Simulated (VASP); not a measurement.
# MgO (rocksalt type) (Fm-3m) in VASP: further runs

The runs below take MgO (rocksalt type) through single point, with PBE.

All numbers are computed with VASP 6.6.1; they aren't measurements. Logs are shortened: lines on timing, memory, paths and dates and some standing lists are left out, and cuts for length are marked.

## Step 1: The cell of the first run

The structure is cubic, space group Fm-3m (No. 225). The conventional cell has a = 3.949 Å, b = 3.949 Å, c = 3.949 Å, α = 90.00°, β = 90.00°, γ = 90.00°. Mg (site symmetry m-3m) has 6 O at 1.97 Å within 2.6 Å. Within 2.6 Å of O (site symmetry m-3m) lie 6 Mg at 1.97 Å.

## Step 2: Single point, PBE (7.70 Å³/atom)

INCAR reads:

```
SYSTEM = MgO
PREC = Accurate
ENCUT = 600
EDIFF = 1E-6
ISMEAR = -1
SIGMA = 0.05
LREAL = .False.
LASPH = .True.
NELM = 120
ALGO = Normal
ISIF = 2
LWAVE = .False.
LCHARG = .True.
GGA = PE
LELF = .True.
LVHAR = .True.
NBANDS = 11
GGA_COMPAT = .False.
```

KPOINTS reads:

```
Automatic mesh
0
Gamma
  15 15 15
  0 0 0
```

POSCAR reads:

```
MgO
1.0
    0.0000000000      1.9744770312      1.9744770312
    1.9744770312      0.0000000000      1.9744770312
    1.9744770312      1.9744770312      0.0000000000
Mg O
1 1
Direct
    0.0000000000      0.0000000000      0.0000000000
    0.5000000000      0.5000000000      0.5000000000
```

Potentials or basis: VASP PAW PBE potentials, release 64 (Mg, O).

Launch:

```
cat potpaw_PBE.64/Mg/POTCAR potpaw_PBE.64/O/POTCAR > POTCAR
mpirun -np 1 vasp_std > vasp.out
```

OUTCAR:

```text
SYSTEM = MgO
   PREC = Accurate
   ENCUT = 600
   EDIFF = 1E-6
   ISMEAR = -1
   LREAL = .False.
   LASPH = .True.
   NELM = 120
   ISIF = 2
   GGA = PE

 ion  position               nearest neighbor table
   1  0.000  0.000  0.000-   2 1.97   2 1.97   2 1.97   2 1.97   2 1.97   2 1.97
   2  0.500  0.500  0.500-   1 1.97   1 1.97   1 1.97   1 1.97   1 1.97   1 1.97

  LATTYP: Found a face centered cubic cell.
 ALAT       =     3.9489540624

  Lattice vectors:

 A1 = (   0.0000000000,   1.9744770312,   1.9744770312)
 A2 = (   1.9744770312,   0.0000000000,   1.9744770312)
 A3 = (   1.9744770312,   1.9744770312,   0.0000000000)

Analysis of symmetry for initial positions (statically):
=====================================================================
 Subroutine PRICEL returns:
 Original cell was already a primitive cell.

 Routine SETGRP: Setting up the symmetry group for a
 face centered cubic supercell.

 Subroutine GETGRP returns: Found 48 space group operations
 (whereof 48 operations were pure point group operations)
 out of a pool of 48 trial point group operations.

The static configuration has the point symmetry O_h .

Analysis of symmetry for dynamics (positions and initial velocities):
=====================================================================
 Subroutine PRICEL returns:
 Original cell was already a primitive cell.

 Routine SETGRP: Setting up the symmetry group for a
 face centered cubic supercell.

 Subroutine GETGRP returns: Found 48 space group operations
 (whereof 48 operations were pure point group operations)
 out of a pool of 48 trial point group operations.

The dynamic configuration has the point symmetry O_h .

 Subroutine INISYM returns: Found 48 space group operations
 (whereof 48 operations are pure point group operations),
 and found     1 'primitive' translations

----------------------------------------------------------------------------------------

                                     Primitive cell

  volume of cell :      15.3952

  direct lattice vectors                    reciprocal lattice vectors
     0.000000000  1.974477031  1.974477031    -0.253231611  0.253231611  0.253231611
     1.974477031  0.000000000  1.974477031     0.253231611 -0.253231611  0.253231611
     1.974477031  1.974477031  0.000000000     0.253231611  0.253231611 -0.253231611

  length of vectors
     2.792332196  2.792332196  2.792332196     0.438610017  0.438610017  0.438610017

  position of ions in fractional coordinates (direct lattice)
     0.000000000  0.000000000  0.000000000
     0.500000000  0.500000000  0.500000000

  ion indices of the primitive-cell ions
   primitive index   ion index
                 1           1
                 2           2

----------------------------------------------------------------------------------------

 KPOINTS: Automatic mesh

Automatic generation of k-mesh.
 Grid dimensions read from file:
 generate k-points for:   15   15   15

 Generating k-lattice:

  Cartesian coordinates                     Fractional coordinates (reciprocal lattice)
    -0.016882107  0.016882107  0.016882107     0.066666667  0.000000000  0.000000000
     0.016882107 -0.016882107  0.016882107     0.000000000  0.066666667  0.000000000
     0.016882107  0.016882107 -0.016882107     0.000000000  0.000000000  0.066666667

  Length of vectors
     0.029240668  0.029240668  0.029240668

  Shift w.r.t. Gamma in fractional coordinates (k-lattice)
     0.000000000  0.000000000  0.000000000

 Subroutine IBZKPT returns following result:
 ===========================================

 Found    120 irreducible k-points:

 Following reciprocal coordinates:
            Coordinates               Weight
  0.000000  0.000000  0.000000      1.000000
  0.066667  0.000000  0.000000      8.000000
  0.133333  0.000000  0.000000      8.000000
  0.200000  0.000000  0.000000      8.000000
  0.266667  0.000000  0.000000      8.000000
  0.333333  0.000000  0.000000      8.000000
[... 16 lines left out ...]
  0.133333  0.133333  0.000000      6.000000
  0.200000  0.133333  0.000000     24.000000
 [... further k-points ...]
   k-points           NKPTS =    120   k-points in BZ     NKDIM =    120   number of bands    NBANDS=     11
   number of dos      NEDOS =    301   number of ions     NIONS =      2
   total plane-waves  NPLWV =  13824
   dimension x,y,z NGX =    24 NGY =   24 NGZ =   24
   dimension x,y,z NGXF=    48 NGYF=   48 NGZF=   48
   ions per type =               1   1
   NGX,Y,Z   is equivalent  to a cutoff of  14.29, 14.29, 14.29 a.u.
   NGXF,Y,Z  is equivalent  to a cutoff of  28.58, 28.58, 28.58 a.u.
 SYSTEM =  MgO
   PREC   = accura    normal or accurate (medium, high low for compatibility)
   ISTART =      0    job   : 0-new  1-cont  2-samecut
   ICHARG =      2    charge: 1-file 2-atom 10-const
   ISPIN  =      1    spin polarized calculation?
   LNONCOLLINEAR =      F non collinear calculations
   LSORBIT =      F    spin-orbit coupling
   LASPH  =      T    aspherical Exc in radial PAW
   ENCUT  =  600.0 eV  44.10 Ry    6.64 a.u.   5.58  5.58  5.58*2*pi/ulx,y,z
   NELM   =    120;   NELMIN=  2; NELMDL= -5     # of ELM steps
   EDIFF  = 0.1E-05   stopping-criterion for ELM
   LREAL  =      F    real-space projection
   EDIFFG = 0.1E-04   stopping-criterion for IOM
   NSW    =      0    number of steps for IOM
   IBRION =     -1    ionic relax: 0-MD 1-quasi-New 2-CG
   NFREE  =      0    steps in history (QN), initial steepest desc. (CG)
   ISIF   =      2    stress and relaxation
   ISYM   =      2    0-nonsym 1-usesym 2-fastsym
   POTIM  = 0.5000    time-step for ionic-motion
   TEBEG  =    0.0;   TEEND  =   0.0 temperature during run
   PSTRESS=    0.0 pullay stress
   NELECT =       8.0000    total number of electrons
   NUPDOWN=      -1.0000    fix difference up-down
   EMIN   =  10.00;   EMAX   =-10.00  energy-range for DOS
   EFERMI =   0.00;   METHOD = LEGACY
   ISMEAR =    -1;   SIGMA  =   0.05  broadening in eV -4-tet -1-fermi 0-gaus
   EFERMI_NEDOS =   21; number of points for ismear=-14 and -15
   IALGO  =     38    algorithm
   IMIX   =      4    mixing-type and parameters
     AMIX     =   0.40;   BMIX     =  1.00
     AMIX_MAG =   1.60;   BMIX_MAG =  1.00
  volume/ion in A,a.u.               =       7.70        51.95
  Fermi-wavevector in a.u.,A,eV,Ry     =   1.316162  2.487186 23.569140  1.732283
  Thomas-Fermi vector in A             =   2.446294
   LORBIT       =      0    0 simple, 1 ext, 2 COOP (PROOUT), +10 PAW based schemes
   GGA     = PE    functional components
   LHFCALC =     F    Hartree Fock is set to
   AEXX    =    0.0000 exact exchange contribution
   IVDW    =     0    specifies the selected vdW correction
   LEPSILON=     F    determine dielectric tensor
   LRPA    =     F    only Hartree local field effects (RPA)
 non-spin polarized calculation
  energy-cutoff  :      600.00
  volume of cell :       15.40
 maximum number of plane-waves:       533
   NGX = 11   NGY = 11   NGZ = 11

 number of electron       8.0000002 magnetization

 Free energy of the ion-electron system (eV)
  ---------------------------------------------------
  ext. energy  EPLUGINS =         0.00000000
  ---------------------------------------------------
  free energy    TOTEN  =       -11.40361764 eV

  energy without entropy =      -11.40361764  energy(sigma->0) =      -11.40361764

 E-fermi :   5.8805     XC(G=0): -12.0328

 val. band max:        4.8016906766   @ k =   0.0000   0.0000   0.0000
 cond. band min:      11.6561594005   @ k =   0.0000   0.0000   0.0000
 fundamental gap:      6.8544687239
 Fermi energy:         5.8804672384

 k-point     1 :       0.0000    0.0000    0.0000
  band No.  band energies     occupation
      1     -13.5753      2.00000
      2       4.8017      2.00000
      3       4.8017      2.00000
      4       4.8017      2.00000
      5      11.6562      0.00000
      6      21.6817      0.00000
      7      21.6817      0.00000
      8      21.6817      0.00000
      9      26.1435      0.00000
     10      28.1612      0.00000
     11      28.1612      0.00000

 k-point     2 :       0.0667    0.0000    0.0000
  band No.  band energies     occupation
      1     -13.5103      2.00000
      2       4.4740      2.00000
      3       4.7584      2.00000
      4       4.7584      2.00000
      5      11.9446      0.00000
      6      20.9685      0.00000
      7      21.8262      0.00000
      8      21.8262      0.00000
      9      27.1831      0.00000
     10      27.9186      0.00000
     11      27.9186      0.00000

 k-point     3 :       0.1333    0.0000    0.0000
  band No.  band energies     occupation
      1     -13.3212      2.00000
      2       3.6450      2.00000
      3       4.6383      2.00000
      4       4.6383      2.00000
      5      12.6360      0.00000
      6      19.7990      0.00000
      7      22.2204      0.00000
      8      22.2204      0.00000
      9      27.4415      0.00000
     10      27.4415      0.00000
     11      29.1414      0.00000

 k-point     4 :       0.2000    0.0000    0.0000
  band No.  band energies     occupation
      1     -13.0270      2.00000
      2       2.5800      2.00000
      3       4.4673      2.00000
      4       4.4673      2.00000
      5      13.3952      0.00000
      6      18.9389      0.00000
      7      22.7319      0.00000
      8      22.7319      0.00000
      9      27.1227      0.00000
     10      27.1227      0.00000
     11      30.2840      0.00000
[... 239 lines left out ...]
 k-point    22 :      -0.0667    0.0667    0.0000
  band No.  band energies     occupation
      1     -13.4042      2.00000
      2       4.0318      2.00000
      3       4.6161      2.00000
      4       4.7182      2.00000
      5      12.3672      0.00000
      6      20.1589      0.00000
      7      22.0214      0.00000
      8      22.1303      0.00000
      9      27.2355      0.00000
     10      27.9793      0.00000
     11      28.4597      0.00000

 k-point    23 :       0.1333    0.1333    0.0000
  band No.  band energies     occupation
      1     -13.2414      2.00000
      2       3.5508      2.00000
      3       4.4730      2.00000
      4       4.4730      2.00000
      5      12.9847      0.00000
      6      18.9836      0.00000
      7      22.6104      0.00000
      8      22.6104      0.00000
      9      25.7550      0.00000
     10      28.7839      0.00000
     11      30.2083      0.00000

 k-point    24 :       0.2000    0.1333    0.0000
  band No.  band energies     occupation
      1     -13.0292      2.00000
      2       2.8734      2.00000
      3       4.3070      2.00000
      4       4.3073      2.00000
      5      13.6429      0.00000
      6      18.1904      0.00000
      7      23.0121      0.00000
      8      23.0914      0.00000
      9      25.0073      0.00000
     10      28.9325      0.00000
     11      31.7865      0.00000

 [... further k-points ...]

------------------------ aborting loop because EDIFF is reached ----------------------------------------

  FORCE on cell =-STRESS in cart. coord.  units (eV):
  Direction    XX          YY          ZZ          XY          YZ          ZX
  --------------------------------------------------------------------------------------
  -------------------------------------------------------------------------------------
  Total        4.9881442      4.9881442      4.9881442      0.0000000      0.0000000      0.0000000
  in kB      519.1147063    519.1147063    519.1147063      0.0000000      0.0000000      0.0000000
  external PRESSURE =     519.1147063 kB  Pullay stress =       0.0000000 kB

 VOLUME and BASIS-vectors are now :
 -----------------------------------------------------------------------------
  energy-cutoff  :      600.00
  volume of cell :       15.40
      direct lattice vectors                 reciprocal lattice vectors
     0.000000000  1.974477031  1.974477031    -0.253231611  0.253231611  0.253231611
     1.974477031  0.000000000  1.974477031     0.253231611 -0.253231611  0.253231611
     1.974477031  1.974477031  0.000000000     0.253231611  0.253231611 -0.253231611

 POSITION                                       TOTAL-FORCE (eV/Angst)
 -----------------------------------------------------------------------------------
      0.00000      0.00000      0.00000         0.000000      0.000000      0.000000
      1.97448      1.97448      1.97448        -0.000000     -0.000000     -0.000000
 -----------------------------------------------------------------------------------
    total drift:                               -0.000000     -0.000000      0.000000

  FREE ENERGIE OF THE ION-ELECTRON SYSTEM (eV)
  ---------------------------------------------------
  free  energy   TOTEN  =       -11.4036176356 eV

  energy  without entropy=      -11.4036176356  energy(sigma->0) =      -11.40361764
```

It took 22 s on 1 thread of Intel Xeon 8481C, shared host; peak memory 0.16 GiB.

Results:

```yaml
Free_energy: -11.4036 eV
Pressure: 51.9 GPa
Band_gap_on_the_k_mesh: 6.85 eV
```

Levels at points of the mesh, in eV from the valence-band top:
| k point | band 1 | band 2 | band 3 | band 4 | band 5 | band 6 | band 7 | band 8 |
| --- | --- | --- | --- | --- | --- | --- | --- | --- |
| (0.00, 0.00, 0.00) | -18.38 | 0.00 | 0.00 | 0.00 | 6.85 | 16.88 | 16.88 | 16.88 |

Caveat: the cell stands under pressure; an odd mesh through Γ misses points on the zone boundary, where band edges can lie.

## Step 3: Single point, PBE (6.93 Å³/atom)

This run uses another cell than the first one, of 6.93 Å³/atom.

INCAR reads:

```
SYSTEM = MgO
PREC = Accurate
ENCUT = 600
EDIFF = 1E-6
ISMEAR = -1
SIGMA = 0.05
LREAL = .FALSE.
LASPH = .TRUE.
NELM = 120
ALGO = Normal
ISIF = 2
LWAVE = .FALSE.
LCHARG = .FALSE.
GGA = PE
NBANDS = 11
GGA_COMPAT = .FALSE.
```

KPOINTS reads:

```
regular mesh
0
G
  15 15 15
  0 0 0
```

POSCAR reads:

```
MgO
1.0
    0.0000000000      1.9063366138      1.9063366138
    1.9063366138      0.0000000000      1.9063366138
    1.9063366138      1.9063366138      0.0000000000
Mg O
1 1
Direct
    0.0000000000      0.0000000000      0.0000000000
    0.5000000000      0.5000000000      0.5000000000
```

Potentials or basis: VASP PAW PBE potentials, release 64 (Mg, O).

Launch:

```
cat potpaw_PBE.64/Mg/POTCAR potpaw_PBE.64/O/POTCAR > POTCAR
mpirun -np 1 vasp_std > vasp.out
```

OUTCAR:

```text
SYSTEM = MgO
   PREC = Accurate
   ENCUT = 600
   EDIFF = 1E-6
   ISMEAR = -1
   LREAL = .FALSE.
   LASPH = .TRUE.
   NELM = 120
   ISIF = 2
   GGA = PE

 ion  position               nearest neighbor table
   1  0.000  0.000  0.000-   2 1.91   2 1.91   2 1.91   2 1.91   2 1.91   2 1.91
   2  0.500  0.500  0.500-   1 1.91   1 1.91   1 1.91   1 1.91   1 1.91   1 1.91

  LATTYP: Found a face centered cubic cell.
 ALAT       =     3.8126732276

  Lattice vectors:

 A1 = (   0.0000000000,   1.9063366138,   1.9063366138)
 A2 = (   1.9063366138,   0.0000000000,   1.9063366138)
 A3 = (   1.9063366138,   1.9063366138,   0.0000000000)

Analysis of symmetry for initial positions (statically):
=====================================================================
 Subroutine PRICEL returns:
 Original cell was already a primitive cell.

 Routine SETGRP: Setting up the symmetry group for a
 face centered cubic supercell.

 Subroutine GETGRP returns: Found 48 space group operations
 (whereof 48 operations were pure point group operations)
 out of a pool of 48 trial point group operations.

The static configuration has the point symmetry O_h .

[... 172 lines left out ...]
      4       5.8361      2.00000
      5      14.0678      0.00000
      6      23.2777      0.00000
      7      23.2777      0.00000
      8      23.2777      0.00000
      9      28.0679      0.00000
     10      30.2361      0.00000
     11      30.2361      0.00000
[... 309 lines left out ...]
 k-point    24 :       0.2000    0.1333    0.0000
  band No.  band energies     occupation
      1     -12.6130      2.00000
      2       3.7746      2.00000
      3       5.2699      2.00000
      4       5.2749      2.00000
      5      16.0312      0.00000
      6      19.5626      0.00000
      7      24.9219      0.00000
      8      25.0021      0.00000
      9      27.3998      0.00000
     10      31.1203      0.00000
     11      34.2612      0.00000

 [... further k-points ...]

------------------------ aborting loop because EDIFF is reached ----------------------------------------

  FORCE on cell =-STRESS in cart. coord.  units (eV):
  Direction    XX          YY          ZZ          XY          YZ          ZX
  --------------------------------------------------------------------------------------
  -------------------------------------------------------------------------------------
  Total        8.3219636      8.3219636      8.3219636     -0.0000000      0.0000000     -0.0000000
  in kB      962.2936770    962.2936770    962.2936770     -0.0000000      0.0000000     -0.0000000
  external PRESSURE =     962.2936770 kB  Pullay stress =       0.0000000 kB

 VOLUME and BASIS-vectors are now :
 -----------------------------------------------------------------------------
  energy-cutoff  :      600.00
  volume of cell :       13.86
      direct lattice vectors                 reciprocal lattice vectors
     0.000000000  1.906336614  1.906336614    -0.262283165  0.262283165  0.262283165
     1.906336614  0.000000000  1.906336614     0.262283165 -0.262283165  0.262283165
     1.906336614  1.906336614  0.000000000     0.262283165  0.262283165 -0.262283165

 POSITION                                       TOTAL-FORCE (eV/Angst)
 -----------------------------------------------------------------------------------
      0.00000      0.00000      0.00000         0.000000      0.000000     -0.000000
      1.90634      1.90634      1.90634        -0.000000     -0.000000      0.000000
 -----------------------------------------------------------------------------------
    total drift:                               -0.000000     -0.000000      0.000000

  FREE ENERGIE OF THE ION-ELECTRON SYSTEM (eV)
  ---------------------------------------------------
  free  energy   TOTEN  =       -10.7024853836 eV

  energy  without entropy=      -10.7024853836  energy(sigma->0) =      -10.70248538
```

Run time: 18 s. Hardware: 1 thread of Intel Xeon (Emerald Rapids), shared host; peak memory 0.15 GiB.

What came out:

```
Free energy            : -10.7025 eV
Pressure               : 96.2 GPa
Band gap on the k mesh : 8.23 eV
```

Levels at points of the mesh, in eV from the valence-band top:
```tsv
k point	band 1	band 2	band 3	band 4	band 5	band 6	band 7	band 8	band 9
(0.00, 0.00, 0.00)	-19.09	0.00	0.00	0.00	8.23	17.44	17.44	17.44	22.23
```

Caveat: the cell stands under pressure; an odd mesh through Γ misses points on the zone boundary, where band edges can lie.

[end of part 1 of 2]
